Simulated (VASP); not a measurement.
Write the native input for VASP 6.6.1 that does the following.

- Task: single point
- Functional: PBEsol
- Potentials or basis: VASP PAW PBE potentials, release 64 (Ti_sv, Co)
- Cutoff: 520 eV
- k mesh: 12 × 12 × 12
- Occupations: gaussian, width 0.15 eV
- Spin: collinear spin, ferromagnetic start
- Starting moments: [0.6, 1.32, 1.32, 1.32] μB
- Fixed moment: 4.56 μB
- Dipole correction: no
- Further INCAR settings: ALGO = Normal; EDIFF = 1e-06; NBANDS = 32

The structure of TiCo3 lies in POSCAR:

```
TiCo3
1.0
    3.2054594305      0.0000000000      0.0000000000
    0.0000000000      3.2054594305      0.0000000000
    0.0000000000      0.0000000000      3.2054594305
Ti Co
1 3
Direct
    0.0000000000      0.0000000000      0.0000000000
    0.0000000000      0.5000000000      0.5000000000
    0.5000000000      0.0000000000      0.5000000000
    0.5000000000      0.5000000000      0.0000000000
```

These files were run (other wordings do the same):

INCAR

```
PREC = Accurate ; ENCUT = 520
EDIFF = 1E-6 ; ISMEAR = 0
SIGMA = 0.15 ; LREAL = F
LASPH = T ; NELM = 150
ALGO = Normal ; ISIF = 2
LWAVE = F ; LCHARG = F
ISPIN = 2 ; MAGMOM = 0.6 1.32 1.32 1.32
LORBIT = 11 ; NUPDOWN = 4.56
LMAXMIX = 4 ; GGA = PS
NBANDS = 32
```

KPOINTS

```
regular mesh
0
Gamma
  12 12 12
```

Potentials or basis: VASP PAW PBE potentials, release 64 (Ti_sv, Co).

The run is started by

```console
$ cat potpaw_PBE.64/Ti_sv/POTCAR potpaw_PBE.64/Co/POTCAR > POTCAR
$ mpirun -np 1 vasp_std > vasp.out
```

Results of the run:

```yaml
Pressure: 151.1 GPa
Net_moment: 4.56 μB per cell
Site_moments: Ti +0.42; Co +1.35 μB
Valence_electrons_inside_the_program's_atomic_spheres: Ti 11.31; Co 9.16
```

Caveat: the cell stands under pressure; the PAW data sets were made with another functional, which shifts forces and pressure a little; the total moment is fixed, so each spin has its own Fermi level and the state may be an excited one.

It took 4 min on 1 thread of Oxide Virtual Turin-like Processor, on a shared host, peak memory 0.21 GiB.
